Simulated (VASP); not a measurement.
Wanted: the native input for a VASP 6.6.1 run.

* Task: relaxation of the atoms
* Functional: PBE
* Potentials or basis: VASP PAW PBE potentials, release 64 (Au, Cu)
* Cutoff: 520 eV
* k mesh: 3 × 3 × 1
* Occupations: fermi-dirac, width 0.05 eV
* Spin: no spin polarisation
* Dipole correction: no
* Atoms held fixed (from 0): [0, 1, 2, 3]
* Further INCAR settings: ALGO = Normal; EDIFF = 1e-06; IBRION = 2; EDIFFG = -0.08; NSW = 45

The structure of CuAu12 lies in POSCAR:

```
CuAu12
1.0
    5.7699910000      0.0000000000      0.0000000000
    2.8849960000      4.9969590000      0.0000000000
    0.0000000000      0.0000000000     17.7111780000
Au Cu
12 1
Selective dynamics
Direct
    0.1666667000      0.1666667000      0.0564615000  F F F
    0.6666667000      0.1666667000      0.0564615000  F F F
    0.1666667000      0.6666667000      0.0564615000  F F F
    0.6666667000      0.6666667000      0.0564615000  F F F
   -0.1666667000      0.3333333000      0.1894617000  T T T
    0.3333333000      0.3333333000      0.1894617000  T T T
   -0.1666667000      0.8333333000      0.1894617000  T T T
    0.3333333000      0.8333333000      0.1894617000  T T T
    0.0000000000      0.0000000000      0.3224618000  T T T
    0.5000000000      0.0000000000      0.3224618000  T T T
    0.0000000000      0.5000000000      0.3224618000  T T T
    0.5000000000      0.5000000000      0.3224618000  T T T
    0.8178183000      0.8346647000      0.4489356000  T T T
```

One way to write it, as run:

INCAR

```
ALGO     = Normal         # electronic algorithm
EDIFF    = 1E-6           # SCF threshold, eV
EDIFFG   = -0.08          # ionic threshold
ENCUT    = 520            # plane-wave cutoff, eV
GGA      = PE             # functional
IBRION   = 2              # ionic algorithm
ISIF     = 2              # what is computed and relaxed
ISMEAR   = -1             # smearing method
LASPH    = T              # aspherical terms in the spheres
LCHARG   = F              # write CHGCAR
LREAL    = F              # projectors in reciprocal space
LUSENCCL = F            
LWAVE    = F              # write WAVECAR
NELM     = 80             # most SCF steps
NSW      = 45             # ionic steps
PREC     = Accurate       # precision mode
SIGMA    = 0.05           # smearing width, eV
```

KPOINTS

```
k-points
0
Gamma
  3 3 1
```

Potentials or basis: VASP PAW PBE potentials, release 64 (Au, Cu).

Command:

```sh
$ cat potpaw_PBE.64/Au/POTCAR potpaw_PBE.64/Cu/POTCAR > POTCAR
$ mpirun -np 1 vasp_std > vasp.out
```

Results of the run:

| Quantity | Value |
| --- | --- |
| Energy gained by relaxing | 57.9 meV/atom |
| Ionic steps | 37 |
| Band gap on the k mesh | zero (an odd number of electrons rules out a gap without spin polarisation) |

Caveat: the k points lie up to 0.42 Å⁻¹ apart, too coarse for converged energies and pressures of a metal; there is no dipole correction, which matters where the two faces differ; spin-orbit coupling is left out, which moves the levels of the heavy elements.

Wall time 31 min on 1 × NVIDIA H100 80GB with 1 thread of AMD EPYC 7R13 Processor (Zen 3), with other jobs on the host, peak memory 1.6 GiB.
